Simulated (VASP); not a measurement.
# PaBr2 (I4/mmm) in VASP: relaxation of shape and atoms at fixed volume with PBEsol

Aim: the relaxation of shape and atoms at fixed volume of PaBr2 with PBEsol.

Everything below comes from runs of VASP 6.6.1. Logs are shortened: lines on timing, memory, paths and dates and some standing lists are left out, and cuts for length are marked.

### 1 The cell of the first run

Symmetry: I4/mmm, No. 139, tetragonal system. The conventional cell has a = 3.503 Å, b = 3.503 Å, c = 13.441 Å, α = 90.00°, β = 90.00°, γ = 90.00°. Pa (site symmetry 4/mmm) has 8 Br at 3.01 Å and 4 Pa at 3.50 Å within 4.0 Å. Br (site symmetry 4mm) has 4 Pa at 3.01 Å and 9 Br at 3.42 to 4.13 Å within 4.2 Å.

### 2 Relaxation of shape and atoms at fixed volume, PBEsol, collinear spin (27.49 Å³/atom)

INCAR reads:

```
ALGO = Normal
EDIFF = 1E-6
EDIFFG = -0.01
ENCUT = 600
GGA = PS
IBRION = 2
ISIF = 4
ISMEAR = 0
ISPIN = 2
LASPH = True
LCHARG = False
LMAXMIX = 6
LORBIT = 11
LREAL = False
LWAVE = False
MAGMOM = 1.24 0 0
NELM = 150
NSW = 60
PREC = Accurate
SIGMA = 0.05
```

KPOINTS reads:

```
k-points
0
Gamma
  6 6 6
```

POSCAR reads:

```
PaBr2
1.0
   -1.7515894751      1.7515894751      6.7203916748
    1.7515894751     -1.7515894751      6.7203916748
    1.7515894751      1.7515894751     -6.7203916748
Pa Br
1 2
Direct
    0.0000000000      0.0000000000      0.0000000000
    0.3727765305      0.3727765305      0.0000000000
    0.6272234695      0.6272234695      0.0000000000
```

Potentials or basis: VASP PAW PBE potentials, release 64 (Pa, Br).

Launch:

```sh
$ cat potpaw_PBE.64/Pa/POTCAR potpaw_PBE.64/Br/POTCAR > POTCAR
$ mpirun -np 1 vasp_std > vasp.out
```

OUTCAR:

```text
EDIFF = 1E-6
   EDIFFG = -0.01
   ENCUT = 600
   GGA = PS
   IBRION = 2
   ISIF = 4
   ISMEAR = 0
   ISPIN = 2
   LASPH = True
   LORBIT = 11
   LREAL = False
   NELM = 150
   NSW = 60
   PREC = Accurate

 ion  position               nearest neighbor table
   1  0.000  0.000  0.000-   3 3.01   3 3.01   3 3.01   2 3.01   3 3.01   2 3.01   2 3.01   2 3.01

   2  0.373  0.373  0.000-   1 3.01   1 3.01   1 3.01   1 3.01
   3  0.627  0.627  0.000-   1 3.01   1 3.01   1 3.01   1 3.01

  LATTYP: Found a body centered tetragonal cell.
 ALAT       =     3.5031789502
 C/A-ratio  =     3.8367390135

  Lattice vectors:

 A1 = (  -1.7515894751,   1.7515894751,   6.7203916748)
 A2 = (   1.7515894751,  -1.7515894751,   6.7203916748)
 A3 = (   1.7515894751,   1.7515894751,  -6.7203916748)

Analysis of symmetry for initial positions (statically):
=====================================================================
 Subroutine PRICEL returns:
 Original cell was already a primitive cell.

 Routine SETGRP: Setting up the symmetry group for a
 body centered tetragonal supercell.

 Subroutine GETGRP returns: Found 16 space group operations
 (whereof 16 operations were pure point group operations)
 out of a pool of 16 trial point group operations.

The static configuration has the point symmetry D_4h.

Analysis of symmetry for dynamics (positions and initial velocities):
=====================================================================
 Subroutine PRICEL returns:
 Original cell was already a primitive cell.

 Routine SETGRP: Setting up the symmetry group for a
 body centered tetragonal supercell.

 Subroutine GETGRP returns: Found 16 space group operations
 (whereof 16 operations were pure point group operations)
 out of a pool of 16 trial point group operations.

The dynamic configuration has the point symmetry D_4h.

Analysis of structural, dynamic, and magnetic symmetry:
=====================================================================
 Subroutine PRICEL returns:
 Original cell was already a primitive cell.

 Routine SETGRP: Setting up the symmetry group for a
 body centered tetragonal supercell.

 Subroutine GETGRP returns: Found 16 space group operations
 (whereof 16 operations were pure point group operations)
 out of a pool of 16 trial point group operations.

The overall configuration has the point symmetry D_4h.

[... 116 lines left out ...]
   EFERMI_NEDOS =   21; number of points for ismear=-14 and -15
   IALGO  =     38    algorithm
   IMIX   =      4    mixing-type and parameters
     AMIX     =   0.40;   BMIX     =  1.00
     AMIX_MAG =   1.60;   BMIX_MAG =  1.00
  volume/ion in A,a.u.               =      27.49       185.52
  Fermi-wavevector in a.u.,A,eV,Ry     =   1.128296  2.132170 17.320919  1.273052
  Thomas-Fermi vector in A             =   2.264985
   LORBIT       =     11    0 simple, 1 ext, 2 COOP (PROOUT), +10 PAW based schemes
   GGA     = PS    functional components
   LHFCALC =     F    Hartree Fock is set to
   AEXX    =    0.0000 exact exchange contribution
   IVDW    =     0    specifies the selected vdW correction
   LEPSILON=     F    determine dielectric tensor
   LRPA    =     F    only Hartree local field effects (RPA)
 conjugate gradient relaxation of ions
 spin polarized calculation
 Gauss-broadening in eV      SIGMA  =   0.05
  energy-cutoff  :      600.00
  volume of cell :       82.47
 maximum number of plane-waves:      2778
 NGX is ok and might be reduce to    60
   NGX = 29   NGY = 29   NGZ = 29

--------------------------------------- Ionic step        1  -------------------------------------------

 number of electron      27.0000000 magnetization       1.4473089

 Free energy of the ion-electron system (eV)
  ---------------------------------------------------
  ext. energy  EPLUGINS =         0.00000000
  ---------------------------------------------------
  free energy    TOTEN  =       -16.89153802 eV

  energy without entropy =      -16.88804393  energy(sigma->0) =      -16.88979097

------------------------ aborting loop because EDIFF is reached ----------------------------------------

  FORCE on cell =-STRESS in cart. coord.  units (eV):
  Direction    XX          YY          ZZ          XY          YZ          ZX
  --------------------------------------------------------------------------------------
  -------------------------------------------------------------------------------------
  Total       -0.1577718     -0.1577718      0.0033631      0.0000000     -0.0000000      0.0000000
  in kB       -3.0649309     -3.0649309      0.0653325      0.0000000     -0.0000000      0.0000000
  external PRESSURE =      -2.0215098 kB  Pullay stress =       0.0000000 kB
[... 61 lines left out ...]
--------------------------------------- Ionic step        3  -------------------------------------------

 number of electron      27.0000000 magnetization       1.4475741

 Free energy of the ion-electron system (eV)
  ---------------------------------------------------
  ext. energy  EPLUGINS =         0.00000000
  ---------------------------------------------------
  free energy    TOTEN  =       -16.89211932 eV

  energy without entropy =      -16.88849241  energy(sigma->0) =      -16.89030587

 E-fermi :   7.1883     XC(G=0):  -9.8220

 val. band max:        7.1698379983   @ k =  -0.1667  -0.1667   0.1667
 cond. band min:       7.1955069550   @ k =   0.3333   0.1667   0.1667
 fundamental gap:      0.0256689567
 Fermi energy:         7.1883086988

 spin component 1

 k-point     1 :       0.0000    0.0000    0.0000
  band No.  band energies     occupation
      1     -35.6357      1.00000
      2     -13.1810      1.00000
      3     -11.5516      1.00000
      4     -11.5516      1.00000
      5     -10.7573      1.00000
      6      -9.2870      1.00000
[... 493 lines left out ...]
     17       7.4444      0.00000
     18       7.6671      0.00000

 [... further k-points ...]

 spin component 2

 k-point     1 :       0.0000    0.0000    0.0000
  band No.  band energies     occupation
      1     -34.9823      1.00000
      2     -12.7593      1.00000
      3     -11.0472      1.00000
      4     -11.0472      1.00000
      5     -10.7409      1.00000
      6      -9.1299      1.00000
[... 525 lines left out ...]
  FREE ENERGIE OF THE ION-ELECTRON SYSTEM (eV)
  ---------------------------------------------------
  free  energy   TOTEN  =       -16.8921193239 eV

  energy  without entropy=      -16.8884924097  energy(sigma->0) =      -16.89030587

 reached required accuracy - stopping structural energy minimisation

 total charge

# of ion       s       p       d       f       tot
--------------------------------------------------
    1        2.115   5.844   1.240   1.508  10.708
    2        1.604   3.226   0.041   0.000   4.871
    3        1.604   3.226   0.041   0.000   4.871
--------------------------------------------------
tot          5.323  12.297   1.322   1.508  20.450

 magnetization (x)

# of ion       s       p       d       f       tot
--------------------------------------------------
    1        0.020   0.026   0.132   1.067   1.246
    2       -0.000  -0.016   0.007   0.000  -0.008
    3       -0.000  -0.016   0.007   0.000  -0.008
--------------------------------------------------
tot          0.019  -0.005   0.147   1.067   1.229
```

CONTCAR:

```text
PaBr2
   1.00000000000000
    -1.7483755339647504    1.7483755339647504    6.7451218256107657
     1.7483755339647504   -1.7483755339647504    6.7451218256107657
     1.7483755339647504    1.7483755339647504   -6.7451218256107657
  Pa              Br
     1     2
Direct
     0.0000000000000000    0.0000000000000000    0.0000000000000000
     0.3723646331396557    0.3723646331396557    0.0000000000000000
     0.6276353668603443    0.6276353668603443    0.0000000000000000

  0.00000000E+00  0.00000000E+00  0.00000000E+00
  0.00000000E+00  0.00000000E+00  0.00000000E+00
  0.00000000E+00  0.00000000E+00  0.00000000E+00
```

It took 19 min on 1 thread of Intel Xeon 6975P-C, shared host; peak memory 0.76 GiB.

What came out:

```yaml
Free_energy: -16.8921 eV
Energy_gained_by_relaxing: 0.2 meV/atom
Ionic_steps: 3
Pressure_after_relaxing: -0.3 GPa
Largest_force_after_relaxing: 0.006 eV/Å
Net_moment: 1.45 μB per cell
Site_moments: Pa +1.25; Br -0.01 μB
Valence_electrons_inside_the_program's_atomic_spheres: Pa 10.71; Br 4.87
```

Forces in eV/Å, atoms in the order of the input:
```
Pa   0.000  0.000  0.000
Br   0.000  0.000 -0.006
Br   0.000  0.000  0.006
```

The path:
```csv
step,energy change (eV),largest force (eV/Å),pressure (GPa),volume (Å³)
1,0.0000,0.0540,-0.20,82.47
2,-0.0004,0.0316,-0.23,82.47
3,-0.0006,0.0065,-0.26,82.47
```

Final structure:
```yaml
crystal:
  lattice:
    - [-1.74838, 1.74838, 6.74512]
    - [1.74838, -1.74838, 6.74512]
    - [1.74838, 1.74838, -6.74512]
  atoms:
    - { symbol: Pa, position: [0.00000, 0.00000, 0.00000] }
    - { symbol: Br, position: [0.37236, 0.37236, 0.00000] }
    - { symbol: Br, position: [0.62764, 0.62764, 0.00000] }
```

Caveat: the PAW data sets were made with another functional, which shifts forces and pressure a little; spin-orbit coupling is left out, which moves the levels of the heavy elements.
